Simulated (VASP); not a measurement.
# Si3N4 (P6_3/m) in VASP: further runs

Si3N4 is run at these levels: LDA; tasks: single point.

Everything below comes from runs of VASP 6.6.1. Logs are shortened: lines on timing, memory, paths and dates and some standing lists are left out, and cuts for length are marked.

**1. The cell of the first run**

The structure is hexagonal, space group P6_3/m (No. 176). The conventional cell has a = 7.608 Å, b = 7.608 Å, c = 2.911 Å, α = 90.00°, β = 90.00°, γ = 120.00°. Si (site symmetry m) has 4 N at 1.73 to 1.74 Å within 2.3 Å. Within 2.3 Å of N (site symmetry m) lie 3 Si at 1.74 Å. Within 2.3 Å of N (site symmetry -6) lie 3 Si at 1.73 Å.

**2. Single point, LDA**

Input file INCAR:

```
PREC     = Accurate       # precision mode
ENCUT    = 600            # plane-wave cutoff, eV
EDIFF    = 1E-6           # SCF threshold, eV
ISMEAR   = 0              # smearing method
SIGMA    = 0.01           # smearing width, eV
LREAL    = False          # projectors in reciprocal space
LASPH    = True           # aspherical terms in the spheres
NELM     = 120            # most SCF steps
ALGO     = Normal         # electronic algorithm
ISIF     = 2              # what is computed and relaxed
LWAVE    = False          # write WAVECAR
LCHARG   = False          # write CHGCAR
NBANDS   = 45             # bands
GGA_COMPAT= False
```

Input file KPOINTS:

```
Automatic mesh
0
Gamma
  3 3 7
```

Input file POSCAR:

```
Si3N4
1.0
    7.6080000162      0.0000000000      0.0000000000
   -3.8040000081      6.5887212860      0.0000000000
    0.0000000000      0.0000000000      2.9110000000
Si N
6 8
Direct
    0.7684562824      0.1746689984      0.2500000000
    0.5937872841      0.7684562824      0.7500000000
    0.8253310016      0.5937872841      0.2500000000
    0.2315437176      0.8253310016      0.7500000000
    0.4062127159      0.2315437176      0.2500000000
    0.1746689984      0.4062127159      0.7500000000
    0.0305723613      0.3303354418      0.2500000000
    0.7002369195      0.0305723613      0.7500000000
    0.6696645582      0.7002369195      0.2500000000
    0.9694276387      0.6696645582      0.7500000000
    0.2997630805      0.9694276387      0.2500000000
    0.3303354418      0.2997630805      0.7500000000
    0.6666666667      0.3333333333      0.2500000000
    0.3333333333      0.6666666667      0.7500000000
```

Potentials or basis: VASP PAW LDA potentials, release 64 (Si, N).

Started as:

```console
cat potpaw_LDA.64/Si/POTCAR potpaw_LDA.64/N/POTCAR > POTCAR
mpirun -np 1 vasp_std > vasp.out
```

OUTCAR:

```text
PREC = Accurate
   ENCUT = 600
   EDIFF = 1E-6
   ISMEAR = 0
   LREAL = False
   LASPH = True
   NELM = 120
   ISIF = 2

 ion  position               nearest neighbor table
   1  0.768  0.175  0.250-  13 1.73   7 1.74   8 1.74   8 1.74   3 3.00   5 3.00   6 3.05   6 3.05
                             2 3.05   2 3.05
   2  0.594  0.768  0.750-  14 1.73   8 1.74   9 1.74   9 1.74   6 3.00   4 3.00   3 3.05   3 3.05
                             1 3.05   1 3.05
   3  0.825  0.594  0.250-  13 1.73   9 1.74  10 1.74  10 1.74   1 3.00   5 3.00   2 3.05   2 3.05
                             4 3.05   4 3.05
   4  0.232  0.825  0.750-  14 1.73  10 1.74  11 1.74  11 1.74   6 3.00   2 3.00   3 3.05   3 3.05
                             5 3.05   5 3.05
   5  0.406  0.232  0.250-  13 1.73  11 1.74  12 1.74  12 1.74   3 3.00   1 3.00   6 3.05   6 3.05
                             4 3.05   4 3.05
   6  0.175  0.406  0.750-  14 1.73  12 1.74   7 1.74   7 1.74   4 3.00   2 3.00   5 3.05   5 3.05
                             1 3.05   1 3.05
   7  0.031  0.330  0.250-   1 1.74   6 1.74   6 1.74
   8  0.700  0.031  0.750-   2 1.74   1 1.74   1 1.74
   9  0.670  0.700  0.250-   3 1.74   2 1.74   2 1.74
  10  0.969  0.670  0.750-   4 1.74   3 1.74   3 1.74
  11  0.300  0.969  0.250-   5 1.74   4 1.74   4 1.74
  12  0.330  0.300  0.750-   6 1.74   5 1.74   5 1.74
  13  0.667  0.333  0.250-   1 1.73   3 1.73   5 1.73
  14  0.333  0.667  0.750-   4 1.73   6 1.73   2 1.73

  LATTYP: Found a hexagonal cell.
 ALAT       =     7.6080000162
 C/A-ratio  =     0.3826235533

  Lattice vectors:

 A1 = (   7.6080000162,   0.0000000000,   0.0000000000)
 A2 = (  -3.8040000081,   6.5887212860,   0.0000000000)
 A3 = (   0.0000000000,   0.0000000000,   2.9110000000)

Analysis of symmetry for initial positions (statically):
=====================================================================
 Subroutine PRICEL returns:
 Original cell was already a primitive cell.

 Routine SETGRP: Setting up the symmetry group for a
 hexagonal supercell.

 Subroutine GETGRP returns: Found 12 space group operations
 (whereof  6 operations were pure point group operations)
 out of a pool of 24 trial point group operations.

The static configuration has the point symmetry S_6 .
 The point group associated with its full space group is C_6h.

Analysis of symmetry for dynamics (positions and initial velocities):
=====================================================================
 Subroutine PRICEL returns:
 Original cell was already a primitive cell.

 Routine SETGRP: Setting up the symmetry group for a
 hexagonal supercell.

 Subroutine GETGRP returns: Found 12 space group operations
 (whereof  6 operations were pure point group operations)
 out of a pool of 24 trial point group operations.

The dynamic configuration has the point symmetry S_6 .
 The point group associated with its full space group is C_6h.

 Subroutine INISYM returns: Found 12 space group operations
 (whereof  6 operations are pure point group operations),
 and found     1 'primitive' translations

----------------------------------------------------------------------------------------

                                     Primitive cell

  volume of cell :     145.9197

  direct lattice vectors                    reciprocal lattice vectors
     7.608000016  0.000000000  0.000000000     0.131440589  0.075887259  0.000000000
    -3.804000008  6.588721286  0.000000000     0.000000000  0.151774518  0.000000000
     0.000000000  0.000000000  2.911000000     0.000000000  0.000000000  0.343524562

  length of vectors
     7.608000016  7.608000016  2.911000000     0.151774518  0.151774518  0.343524562

  position of ions in fractional coordinates (direct lattice)
     0.768456282  0.174668998  0.250000000
     0.593787284  0.768456282  0.750000000
     0.825331002  0.593787284  0.250000000
     0.231543718  0.825331002  0.750000000
     0.406212716  0.231543718  0.250000000
     0.174668998  0.406212716  0.750000000
     0.030572361  0.330335442  0.250000000
[... 37 lines left out ...]
     0.000000000  0.050591506  0.000000000     0.000000000  0.333333333  0.000000000
     0.000000000  0.000000000  0.049074937     0.000000000  0.000000000  0.142857143

  Length of vectors
     0.050591506  0.050591506  0.049074937

  Shift w.r.t. Gamma in fractional coordinates (k-lattice)
     0.000000000  0.000000000  0.000000000

 Subroutine IBZKPT returns following result:
 ===========================================

 Found     12 irreducible k-points:

 Following reciprocal coordinates:
            Coordinates               Weight
  0.000000  0.000000  0.000000      1.000000
  0.333333  0.000000  0.000000      6.000000
  0.333333  0.333333  0.000000      2.000000
  0.000000  0.000000  0.142857      2.000000
  0.333333  0.000000  0.142857     12.000000
  0.333333  0.333333  0.142857      4.000000
  0.000000  0.000000  0.285714      2.000000
[... 22 lines left out ...]
   NELM   =    120;   NELMIN=  2; NELMDL= -5     # of ELM steps
   EDIFF  = 0.1E-05   stopping-criterion for ELM
   LREAL  =      F    real-space projection
   EDIFFG = 0.1E-04   stopping-criterion for IOM
   NSW    =      0    number of steps for IOM
   IBRION =     -1    ionic relax: 0-MD 1-quasi-New 2-CG
   NFREE  =      0    steps in history (QN), initial steepest desc. (CG)
   ISIF   =      2    stress and relaxation
   ISYM   =      2    0-nonsym 1-usesym 2-fastsym
   POTIM  = 0.5000    time-step for ionic-motion
   TEBEG  =    0.0;   TEEND  =   0.0 temperature during run
   PSTRESS=    0.0 pullay stress
   NELECT =      64.0000    total number of electrons
   NUPDOWN=      -1.0000    fix difference up-down
   EMIN   =  10.00;   EMAX   =-10.00  energy-range for DOS
   EFERMI =   0.00;   METHOD = LEGACY
   ISMEAR =     0;   SIGMA  =   0.01  broadening in eV -4-tet -1-fermi 0-gaus
   EFERMI_NEDOS =   21; number of points for ismear=-14 and -15
   IALGO  =     38    algorithm
   IMIX   =      4    mixing-type and parameters
     AMIX     =   0.40;   BMIX     =  1.00
     AMIX_MAG =   1.60;   BMIX_MAG =  1.00
  volume/ion in A,a.u.               =      10.42        70.34
  Fermi-wavevector in a.u.,A,eV,Ry     =   1.243837  2.350511 21.049995  1.547131
  Thomas-Fermi vector in A             =   2.378130
   LORBIT       =      0    0 simple, 1 ext, 2 COOP (PROOUT), +10 PAW based schemes
   GGA     = CA    functional components
   LHFCALC =     F    Hartree Fock is set to
   AEXX    =    0.0000 exact exchange contribution
   IVDW    =     0    specifies the selected vdW correction
   LEPSILON=     F    determine dielectric tensor
   LRPA    =     F    only Hartree local field effects (RPA)
 non-spin polarized calculation
 Gauss-broadening in eV      SIGMA  =   0.01
  energy-cutoff  :      600.00
  volume of cell :      145.92
 maximum number of plane-waves:      4899
 NGX is ok and might be reduce to    64

 number of electron      64.0000002 magnetization

 Free energy of the ion-electron system (eV)
  ---------------------------------------------------
  ext. energy  EPLUGINS =         0.00000000
  ---------------------------------------------------
  free energy    TOTEN  =      -126.52053145 eV

  energy without entropy =     -126.52053145  energy(sigma->0) =     -126.52053145

 E-fermi :   6.6931     XC(G=0): -11.1647

 val. band max:        6.6051308647   @ k =   0.0000   0.0000   0.1429
 cond. band min:      10.7189802878   @ k =   0.0000   0.0000   0.0000
 fundamental gap:      4.1138494231
 Fermi energy:         6.6930510011

 k-point     1 :       0.0000    0.0000    0.0000
  band No.  band energies     occupation
      1     -11.4726      2.00000
      2      -9.9738      2.00000
      3      -9.9738      2.00000
      4      -9.3561      2.00000
      5      -9.2004      2.00000
      6      -9.2004      2.00000
[... 553 lines left out ...]
     43      14.1898      0.00000
     44      14.1898      0.00000
 [bands above 44 left out]

------------------------ aborting loop because EDIFF is reached ----------------------------------------

  FORCE on cell =-STRESS in cart. coord.  units (eV):
  Direction    XX          YY          ZZ          XY          YZ          ZX
  --------------------------------------------------------------------------------------
  -------------------------------------------------------------------------------------
  Total       -2.9172312     -2.9172312     -3.9845352     -0.0000000      0.0000000      0.0000000
  in kB      -32.0307847    -32.0307847    -43.7496315     -0.0000001      0.0000000      0.0000000
  external PRESSURE =     -35.9370670 kB  Pullay stress =       0.0000000 kB

 VOLUME and BASIS-vectors are now :
 -----------------------------------------------------------------------------
  energy-cutoff  :      600.00
  volume of cell :      145.92
      direct lattice vectors                 reciprocal lattice vectors
     7.608000016  0.000000000  0.000000000     0.131440589  0.075887259  0.000000000
    -3.804000008  6.588721286  0.000000000     0.000000000  0.151774518  0.000000000
     0.000000000  0.000000000  2.911000000     0.000000000  0.000000000  0.343524562

 POSITION                                       TOTAL-FORCE (eV/Angst)
 -----------------------------------------------------------------------------------
      5.18197      1.15085      0.72775        -0.000224     -0.003341      0.000000
      1.59433      5.06314      2.18325         0.002781     -0.001864      0.000000
      4.02035      3.91230      0.72775         0.003005      0.001476      0.000000
     -1.37797      5.43788      2.18325         0.000224      0.003341      0.000000
      2.20967      1.52558      0.72775        -0.002781      0.001864      0.000000
     -0.21635      2.67642      2.18325        -0.003005     -0.001476      0.000000
     -1.02400      2.17649      0.72775        -0.004195     -0.001779     -0.000000
      5.21111      0.20143      2.18325        -0.000557     -0.004522      0.000000
      2.43111      4.61367      0.72775         0.003638     -0.002743     -0.000000
      4.82800      4.41223      2.18325         0.004195      0.001779      0.000000
     -1.40711      6.38729      0.72775         0.000557      0.004522      0.000000
      1.37289      1.97506      2.18325        -0.003638      0.002743     -0.000000
      3.80400      2.19624      0.72775        -0.000000      0.000000     -0.000000
     -0.00000      4.39248      2.18325         0.000000      0.000000      0.000000
 -----------------------------------------------------------------------------------
    total drift:                                0.000000     -0.000000     -0.000000

  FREE ENERGIE OF THE ION-ELECTRON SYSTEM (eV)
  ---------------------------------------------------
  free  energy   TOTEN  =      -126.5205314505 eV

  energy  without entropy=     -126.5205314505  energy(sigma->0) =     -126.52053145
```

It took 69 s on 1 thread of Intel Xeon (Emerald Rapids), shared host; peak memory 0.26 GiB.

Results:

```yaml
Free_energy: -126.5205 eV
Pressure: -3.6 GPa
Largest_force: 0.005 eV/Å
Band_gap_on_the_k_mesh: 4.11 eV (least direct gap 4.33 eV)
```

Forces in eV/Å, atoms in the order of the input:
```
Si   0.000 -0.003  0.000
Si   0.003 -0.002  0.000
Si   0.003  0.001  0.000
Si   0.000  0.003  0.000
Si  -0.003  0.002  0.000
Si  -0.003 -0.001  0.000
N   -0.004 -0.002  0.000
N   -0.001 -0.005  0.000
N    0.004 -0.003  0.000
N    0.004  0.002  0.000
N    0.001  0.005  0.000
N   -0.004  0.003  0.000
N    0.000  0.000  0.000
N    0.000  0.000  0.000
```

Caveat: the cell stands under tension. As with any semilocal functional, this LDA gap is likely too small.

**3. Single point, LDA**

This run uses another cell than the first one, of 10.84 Å³/atom.

Input file INCAR:

```
ALGO     = Normal         # electronic algorithm
EDIFF    = 1E-6           # SCF threshold, eV
ENCUT    = 600            # plane-wave cutoff, eV
GGA      = CA             # functional
GGA_COMPAT= False        
ISIF     = 2              # what is computed and relaxed
ISMEAR   = 0              # smearing method
LASPH    = True           # aspherical terms in the spheres
LCHARG   = False          # write CHGCAR
LREAL    = False          # projectors in reciprocal space
LWAVE    = False          # write WAVECAR
NBANDS   = 45             # bands
NELM     = 120            # most SCF steps
PREC     = Accurate       # precision mode
SIGMA    = 0.01           # smearing width, eV
```

Input file KPOINTS:

```
k-points
0
Gamma
  3 3 7
```

Input file POSCAR:

```
Si3N4
1.0
    7.7752999873      0.0000000000      0.0000000000
   -3.8876499936      6.7336073110      0.0000000000
    0.0000000000      0.0000000000      2.8993000000
Si N
6 8
Direct
    0.7704467693      0.1774583968      0.2500000000
    0.5929883725      0.7704467693      0.7500000000
    0.8225416032      0.5929883725      0.2500000000
    0.2295532307      0.8225416032      0.7500000000
    0.4070116275      0.2295532307      0.2500000000
    0.1774583968      0.4070116275      0.7500000000
    0.0314207881      0.3308931814      0.2500000000
    0.7005276067      0.0314207881      0.7500000000
    0.6691068186      0.7005276067      0.2500000000
    0.9685792119      0.6691068186      0.7500000000
    0.2994723933      0.9685792119      0.2500000000
    0.3308931814      0.2994723933      0.7500000000
    0.6666666667      0.3333333333      0.2500000000
    0.3333333333      0.6666666667      0.7500000000
```

Potentials or basis: VASP PAW LDA potentials, release 64 (Si, N).

Started as:

```console
cat potpaw_LDA.64/Si/POTCAR potpaw_LDA.64/N/POTCAR > POTCAR
mpirun -np 1 vasp_std > vasp.out
```

Run time: 63 s. Hardware: 1 thread of Intel Xeon (Emerald Rapids), shared host; peak memory 0.27 GiB.

Results (log left out):

| Item | Value |
| --- | --- |
| Free energy | -126.1726 eV |
| Pressure | -12.1 GPa |
| Largest force | 0.010 eV/Å |
| Band gap on the k mesh | 4.18 eV (least direct gap 4.42 eV) |

Forces in eV/Å, atoms in the order of the input:
```
Si   0.003  0.001  0.000
Si   0.001  0.003  0.000
Si  -0.002  0.003  0.000
Si  -0.003 -0.001  0.000
Si  -0.001 -0.003  0.000
Si   0.002 -0.003  0.000
N   -0.009 -0.004  0.000
N   -0.001 -0.010  0.000
N    0.008 -0.006  0.000
N    0.009  0.004  0.000
N    0.001  0.010  0.000
N   -0.008  0.006  0.000
N    0.000  0.000  0.000
N    0.000  0.000  0.000
```

Stress tensor (GPa, compression positive):
```
-15.00   0.00   0.00
  0.00 -15.00   0.00
  0.00   0.00  -6.25
```

Levels at points of the mesh, in eV from the valence-band top:
| k point | band 29 | band 30 | band 31 | band 32 | band 33 | band 34 | band 35 | band 36 |
| --- | --- | --- | --- | --- | --- | --- | --- | --- |
| (0.00, 0.00, 0.00) | -1.29 | -0.43 | -0.29 | -0.05 | 4.37 | 4.42 | 4.79 | 4.79 |

Caveat: the stress differs along the axes, from -15 to -6 GPa. LDA gaps usually lie below the measured ones, often by a third to a half.

**4. Single point, LDA**

This run uses another cell than the first one, of 11.14 Å³/atom.

Input file INCAR:

```
SYSTEM = Si3N4
ALGO     = Normal         ! electronic algorithm
EDIFF    = 1E-6           ! SCF threshold, eV
ENCUT    = 600            ! plane-wave cutoff, eV
GGA_COMPAT= .FALSE.      
ISIF     = 2              ! what is computed and relaxed
ISMEAR   = 0              ! smearing method
LASPH    = .TRUE.         ! aspherical terms in the spheres
LCHARG   = .FALSE.        ! write CHGCAR
LREAL    = .FALSE.        ! projectors in reciprocal space
LWAVE    = .FALSE.        ! write WAVECAR
NBANDS   = 45             ! bands
NELM     = 120            ! most SCF steps
PREC     = Accurate       ! precision mode
SIGMA    = 0.01           ! smearing width, eV
```

Input file KPOINTS:

```
k-points
0
G
  3 3 7
  0 0 0
```

Input file POSCAR:

```
Si3N4
1.0
    7.8607000049      0.0000000000      0.0000000000
   -3.9303500024      6.8075658958      0.0000000000
    0.0000000000      0.0000000000      2.9139000000
Si N
6 8
Direct
    0.7715843321      0.1786727982      0.2500000000
    0.5929115338      0.7715843321      0.7500000000
    0.8213272018      0.5929115338      0.2500000000
    0.2284156679      0.8213272018      0.7500000000
    0.4070884662      0.2284156679      0.2500000000
    0.1786727982      0.4070884662      0.7500000000
    0.0325027876      0.3311847856      0.2500000000
    0.7013180020      0.0325027876      0.7500000000
    0.6688152144      0.7013180020      0.2500000000
    0.9674972124      0.6688152144      0.7500000000
    0.2986819980      0.9674972124      0.2500000000
    0.3311847856      0.2986819980      0.7500000000
    0.6666666667      0.3333333333      0.2500000000
    0.3333333333      0.6666666667      0.7500000000
```

Started as:

```console
cat potpaw_LDA.64/Si/POTCAR potpaw_LDA.64/N/POTCAR > POTCAR
mpirun -np 1 vasp_std > vasp.out
```

Run time: 67 s. Hardware: 1 thread of Intel Xeon (Emerald Rapids), shared host; peak memory 0.27 GiB.

The run converged. Its results:

```
Free energy            : -125.7607 eV
Pressure               : -17.2 GPa
Largest force          : 0.010 eV/Å
Band gap on the k mesh : 4.02 eV (least direct gap 4.16 eV)
```

Forces in eV/Å, atoms in the order of the input:
```
Si   0.004  0.001  0.000
Si   0.001  0.004  0.000
Si  -0.003  0.002  0.000
Si  -0.004 -0.001  0.000
Si  -0.001 -0.004  0.000
Si   0.003 -0.002  0.000
N   -0.010 -0.004  0.000
N   -0.001 -0.010  0.000
N    0.008 -0.006  0.000
N    0.010  0.004  0.000
N    0.001  0.010  0.000
N   -0.008  0.006  0.000
N    0.000  0.000  0.000
N    0.000  0.000  0.000
```

Stress tensor (GPa, compression positive):
```
-20.71   0.00   0.00
  0.00 -20.71   0.00
  0.00   0.00 -10.25
```

Levels at points of the mesh, in eV from the valence-band top:
| k point | band 30 | band 31 | band 32 | band 33 | band 34 | band 35 |
| --- | --- | --- | --- | --- | --- | --- |
| (0.00, 0.00, 0.00) | -0.45 | -0.23 | -0.01 | 4.15 | 4.36 | 4.70 |

Caveat: the stress differs along the axes, from -21 to -10 GPa. A k mesh can miss the band edges.

**5. The runs side by side**

| cell | gap on the mesh (eV) | pressure (GPa) | largest force (eV/Å) |
| --- | --- | --- | --- |
| a = 7.608, b = 7.608, c = 2.911 Å, angles 90.0, 90.0, 120.0°, 14 atoms, atomic positions A | 4.11 | -3.6 | - |
| a = 7.775, b = 7.775, c = 2.899 Å, angles 90.0, 90.0, 120.0°, 14 atoms, atomic positions B | 4.18 | -12.1 | 0.01 |
| a = 7.861, b = 7.861, c = 2.914 Å, angles 90.0, 90.0, 120.0°, 14 atoms, atomic positions C | 4.02 | -17.2 | 0.01 |

Alike in all rows: task single point; level LDA; potentials or basis VASP PAW LDA potentials, release 64 (Si, N); no spin polarisation; k mesh 3 × 3 × 7; cutoff (eV) 600; smearing gaussian 0.01 eV.

Caveats: the cell stands under tension (at least some runs); the stress differs along the axes, from -15 to -6 GPa (at least some runs); the stress differs along the axes, from -21 to -10 GPa (at least some runs).

Total energies depend on the potentials used, so only differences within one code and one set of settings carry meaning.
